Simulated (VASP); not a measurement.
# InAs (F-43m) in VASP: single point with PBE

Aim: the single point of InAs with PBE.

Program: VASP 6.6.1. These are calculated values, not measurements. Logs are shortened: lines on timing, memory, paths and dates and some standing lists are left out, and cuts for length are marked.

### 1 The cell of the first run

The structure is cubic, space group F-43m (No. 216). The conventional cell has a = 6.036 Å, b = 6.036 Å, c = 6.036 Å, α = 90.00°, β = 90.00°, γ = 90.00°. Within 3.4 Å of In (site symmetry -43m) lie 4 As at 2.61 Å. As (site symmetry -43m) has 4 In at 2.61 Å within 3.4 Å.

### 2 Single point, PBE

INCAR

```
ALGO = Normal
EDIFF = 1E-6
ENCUT = 500
GGA = PE
GGA_COMPAT = F
ISIF = 2
ISMEAR = 0
LASPH = T
LCHARG = T
LELF = T
LREAL = F
LVHAR = T
LWAVE = F
NBANDS = 16
NELM = 120
PREC = Accurate
SIGMA = 0.05
```

KPOINTS

```
k-points
0
Gamma
  12 12 12
```

POSCAR

```
InAs
1.0
    0.0000000000      3.0180000000      3.0180000000
    3.0180000000      0.0000000000      3.0180000000
    3.0180000000      3.0180000000      0.0000000000
In As
1 1
Direct
    0.0000000000      0.0000000000      0.0000000000
    0.7500000000      0.7500000000      0.7500000000
```

Potentials or basis: VASP PAW PBE potentials, release 64 (In_d, As).

Command:

```console
> cat potpaw_PBE.64/In_d/POTCAR potpaw_PBE.64/As/POTCAR > POTCAR
> mpirun -np 1 vasp_std > vasp.out
```

OUTCAR:

```text
EDIFF = 1E-6
   ENCUT = 500
   GGA = PE
   ISIF = 2
   ISMEAR = 0
   LASPH = T
   LREAL = F
   NELM = 120
   PREC = Accurate

 ion  position               nearest neighbor table
   1  0.000  0.000  0.000-   2 2.61   2 2.61   2 2.61   2 2.61
   2  0.750  0.750  0.750-   1 2.61   1 2.61   1 2.61   1 2.61

  LATTYP: Found a face centered cubic cell.
 ALAT       =     6.0360000000

  Lattice vectors:

 A1 = (   0.0000000000,   3.0180000000,   3.0180000000)
 A2 = (   3.0180000000,   0.0000000000,   3.0180000000)
 A3 = (   3.0180000000,   3.0180000000,   0.0000000000)

Analysis of symmetry for initial positions (statically):
=====================================================================
 Subroutine PRICEL returns:
 Original cell was already a primitive cell.

 Routine SETGRP: Setting up the symmetry group for a
 face centered cubic supercell.

 Subroutine GETGRP returns: Found 24 space group operations
 (whereof 24 operations were pure point group operations)
 out of a pool of 48 trial point group operations.

The static configuration has the point symmetry T_d .

Analysis of symmetry for dynamics (positions and initial velocities):
=====================================================================
 Subroutine PRICEL returns:
 Original cell was already a primitive cell.

 Routine SETGRP: Setting up the symmetry group for a
 face centered cubic supercell.

 Subroutine GETGRP returns: Found 24 space group operations
 (whereof 24 operations were pure point group operations)
 out of a pool of 48 trial point group operations.

The dynamic configuration has the point symmetry T_d .

 Subroutine INISYM returns: Found 24 space group operations
 (whereof 24 operations are pure point group operations),
 and found     1 'primitive' translations

----------------------------------------------------------------------------------------

                                     Primitive cell

  volume of cell :      54.9778

  direct lattice vectors                    reciprocal lattice vectors
     0.000000000  3.018000000  3.018000000    -0.165672631  0.165672631  0.165672631
     3.018000000  0.000000000  3.018000000     0.165672631 -0.165672631  0.165672631
     3.018000000  3.018000000  0.000000000     0.165672631  0.165672631 -0.165672631

  length of vectors
     4.268096531  4.268096531  4.268096531     0.286953414  0.286953414  0.286953414

  position of ions in fractional coordinates (direct lattice)
     0.000000000  0.000000000  0.000000000
     0.750000000  0.750000000  0.750000000

  ion indices of the primitive-cell ions
   primitive index   ion index
                 1           1
                 2           2

----------------------------------------------------------------------------------------

 KPOINTS: k-points

Automatic generation of k-mesh.
 Grid dimensions read from file:
 generate k-points for:   12   12   12

 Generating k-lattice:

  Cartesian coordinates                     Fractional coordinates (reciprocal lattice)
    -0.013806053  0.013806053  0.013806053     0.083333333  0.000000000  0.000000000
     0.013806053 -0.013806053  0.013806053     0.000000000  0.083333333  0.000000000
     0.013806053  0.013806053 -0.013806053     0.000000000  0.000000000  0.083333333

  Length of vectors
     0.023912785  0.023912785  0.023912785

  Shift w.r.t. Gamma in fractional coordinates (k-lattice)
     0.000000000  0.000000000  0.000000000

 Subroutine IBZKPT returns following result:
 ===========================================

 Found     72 irreducible k-points:

 Following reciprocal coordinates:
            Coordinates               Weight
  0.000000  0.000000  0.000000      1.000000
  0.083333  0.000000  0.000000      8.000000
  0.166667  0.000000  0.000000      8.000000
  0.250000  0.000000  0.000000      8.000000
  0.333333  0.000000  0.000000      8.000000
  0.416667  0.000000  0.000000      8.000000
[... 16 lines left out ...]
  0.500000  0.166667  0.000000     24.000000
 -0.416667  0.166667  0.000000     24.000000
 [... further k-points ...]
   k-points           NKPTS =     72   k-points in BZ     NKDIM =     72   number of bands    NBANDS=     16
   number of dos      NEDOS =    301   number of ions     NIONS =      2
   total plane-waves  NPLWV =  32768
   dimension x,y,z NGX =    32 NGY =   32 NGZ =   32
   dimension x,y,z NGXF=    64 NGYF=   64 NGZF=   64
   ions per type =               1   1
   NGX,Y,Z   is equivalent  to a cutoff of  12.46, 12.46, 12.46 a.u.
   NGXF,Y,Z  is equivalent  to a cutoff of  24.93, 24.93, 24.93 a.u.
 SYSTEM =  unknown system
   PREC   = accura    normal or accurate (medium, high low for compatibility)
   ISTART =      0    job   : 0-new  1-cont  2-samecut
   ICHARG =      2    charge: 1-file 2-atom 10-const
   ISPIN  =      1    spin polarized calculation?
   LNONCOLLINEAR =      F non collinear calculations
   LSORBIT =      F    spin-orbit coupling
   LASPH  =      T    aspherical Exc in radial PAW
   ENCUT  =  500.0 eV  36.75 Ry    6.06 a.u.   7.78  7.78  7.78*2*pi/ulx,y,z
   NELM   =    120;   NELMIN=  2; NELMDL= -5     # of ELM steps
   EDIFF  = 0.1E-05   stopping-criterion for ELM
   LREAL  =      F    real-space projection
   EDIFFG = 0.1E-04   stopping-criterion for IOM
   NSW    =      0    number of steps for IOM
   IBRION =     -1    ionic relax: 0-MD 1-quasi-New 2-CG
   NFREE  =      0    steps in history (QN), initial steepest desc. (CG)
   ISIF   =      2    stress and relaxation
   ISYM   =      2    0-nonsym 1-usesym 2-fastsym
   POTIM  = 0.5000    time-step for ionic-motion
   TEBEG  =    0.0;   TEEND  =   0.0 temperature during run
   PSTRESS=    0.0 pullay stress
   NELECT =      18.0000    total number of electrons
   NUPDOWN=      -1.0000    fix difference up-down
   EMIN   =  10.00;   EMAX   =-10.00  energy-range for DOS
   EFERMI =   0.00;   METHOD = LEGACY
   ISMEAR =     0;   SIGMA  =   0.05  broadening in eV -4-tet -1-fermi 0-gaus
   EFERMI_NEDOS =   21; number of points for ismear=-14 and -15
   IALGO  =     38    algorithm
   IMIX   =      4    mixing-type and parameters
     AMIX     =   0.40;   BMIX     =  1.00
     AMIX_MAG =   1.60;   BMIX_MAG =  1.00
  volume/ion in A,a.u.               =      27.49       185.50
  Fermi-wavevector in a.u.,A,eV,Ry     =   1.128331  2.132236 17.321990  1.273130
  Thomas-Fermi vector in A             =   2.265020
   LORBIT       =      0    0 simple, 1 ext, 2 COOP (PROOUT), +10 PAW based schemes
   GGA     = PE    functional components
   LHFCALC =     F    Hartree Fock is set to
   AEXX    =    0.0000 exact exchange contribution
   IVDW    =     0    specifies the selected vdW correction
   LEPSILON=     F    determine dielectric tensor
   LRPA    =     F    only Hartree local field effects (RPA)
 non-spin polarized calculation
 Gauss-broadening in eV      SIGMA  =   0.05
  energy-cutoff  :      500.00
  volume of cell :       54.98
 maximum number of plane-waves:      1411
   NGX = 15   NGY = 15   NGZ = 15

 number of electron      17.9999991 magnetization

 Free energy of the ion-electron system (eV)
  ---------------------------------------------------
  ext. energy  EPLUGINS =         0.00000000
  ---------------------------------------------------
  free energy    TOTEN  =        -7.66510518 eV

  energy without entropy =       -7.66505783  energy(sigma->0) =       -7.66508151

 E-fermi :   4.5782     XC(G=0):  -9.1177

 val. band max:        4.5622368955   @ k =   0.0000   0.0000   0.0000
 cond. band min:       5.3998631667   @ k =   0.0833   0.0000   0.0000
 fundamental gap:      0.8376262713
 Fermi energy:         4.5781954056

 k-point     1 :       0.0000    0.0000    0.0000
  band No.  band energies     occupation
      1      -9.8399      2.00000
      2      -9.8399      2.00000
      3      -9.8399      2.00000
      4      -9.7117      2.00000
      5      -9.7117      2.00000
      6      -7.3346      2.00000
[... 8 lines left out ...]
     15      14.2583      0.00000
     16      14.2583      0.00000

 k-point     2 :       0.0833    0.0000    0.0000
  band No.  band energies     occupation
      1      -9.8494      2.00000
      2      -9.8371      2.00000
      3      -9.8371      2.00000
      4      -9.7118      2.00000
      5      -9.7118      2.00000
      6      -7.2612      2.00000
[... 8 lines left out ...]
     15      13.6765      0.00000
     16      13.6765      0.00000

 k-point     3 :       0.1667    0.0000    0.0000
  band No.  band energies     occupation
      1      -9.8745      2.00000
      2      -9.8299      2.00000
      3      -9.8299      2.00000
      4      -9.7117      2.00000
      5      -9.7117      2.00000
      6      -7.0493      2.00000
[... 8 lines left out ...]
     15      13.1684      0.00000
     16      13.1684      0.00000

 k-point     4 :       0.2500    0.0000    0.0000
  band No.  band energies     occupation
      1      -9.9067      2.00000
      2      -9.8211      2.00000
      3      -9.8211      2.00000
      4      -9.7105      2.00000
      5      -9.7105      2.00000
      6      -6.7247      2.00000
[... 8 lines left out ...]
     15      13.1331      0.00000
     16      13.1331      0.00000
[... 324 lines left out ...]
 k-point    22 :       0.4167    0.1667    0.0000
  band No.  band energies     occupation
      1      -9.9643      2.00000
      2      -9.8018      2.00000
      3      -9.7956      2.00000
      4      -9.7212      2.00000
      5      -9.6999      2.00000
      6      -6.0161      2.00000
[... 8 lines left out ...]
     15      14.7050      0.00000
     16      15.3591      0.00000

 k-point    23 :       0.5000    0.1667    0.0000
  band No.  band energies     occupation
      1      -9.9751      2.00000
      2      -9.8007      2.00000
      3      -9.7937      2.00000
      4      -9.7161      2.00000
      5      -9.7012      2.00000
      6      -5.7403      2.00000
[... 8 lines left out ...]
     15      15.0177      0.00000
     16      15.4456      0.00000

 k-point    24 :      -0.4167    0.1667    0.0000
  band No.  band energies     occupation
      1      -9.9749      2.00000
      2      -9.8012      2.00000
      3      -9.7953      2.00000
      4      -9.7110      2.00000
      5      -9.7054      2.00000
      6      -5.6969      2.00000
[... 8 lines left out ...]
     15      14.2727      0.00000
     16      14.7238      0.00000

 [... further k-points ...]

------------------------ aborting loop because EDIFF is reached ----------------------------------------

  FORCE on cell =-STRESS in cart. coord.  units (eV):
  Direction    XX          YY          ZZ          XY          YZ          ZX
  --------------------------------------------------------------------------------------
  -------------------------------------------------------------------------------------
  Total        1.4890912      1.4890912      1.4890912     -0.0000000      0.0000000      0.0000000
  in kB       43.3954491     43.3954491     43.3954491     -0.0000000      0.0000000      0.0000000
  external PRESSURE =      43.3954491 kB  Pullay stress =       0.0000000 kB

 VOLUME and BASIS-vectors are now :
 -----------------------------------------------------------------------------
  energy-cutoff  :      500.00
  volume of cell :       54.98
      direct lattice vectors                 reciprocal lattice vectors
     0.000000000  3.018000000  3.018000000    -0.165672631  0.165672631  0.165672631
     3.018000000  0.000000000  3.018000000     0.165672631 -0.165672631  0.165672631
     3.018000000  3.018000000  0.000000000     0.165672631  0.165672631 -0.165672631

 POSITION                                       TOTAL-FORCE (eV/Angst)
 -----------------------------------------------------------------------------------
      0.00000      0.00000      0.00000         0.000000      0.000000      0.000000
      4.52700      4.52700      4.52700        -0.000000     -0.000000     -0.000000
 -----------------------------------------------------------------------------------
    total drift:                                0.000000      0.000000      0.000000

  FREE ENERGIE OF THE ION-ELECTRON SYSTEM (eV)
  ---------------------------------------------------
  free  energy   TOTEN  =        -7.6651051805 eV

  energy  without entropy=       -7.6650578325  energy(sigma->0) =       -7.66508151
```

Run time: 42 s. Hardware: 1 thread of Intel Xeon (Emerald Rapids), shared host; peak memory 0.21 GiB.

Results:

- Free energy: -7.6651 eV
- Pressure: 4.3 GPa
- Band gap on the k mesh: zero (filled and empty bands touch)

Caveat: the cell stands under pressure; semilocal functionals underestimate gaps, and a narrow one can read as zero; spin-orbit coupling is left out, which moves the levels of the heavy elements.

The gap in the log of VASP goes by the Fermi energy; the results here count the filled bands.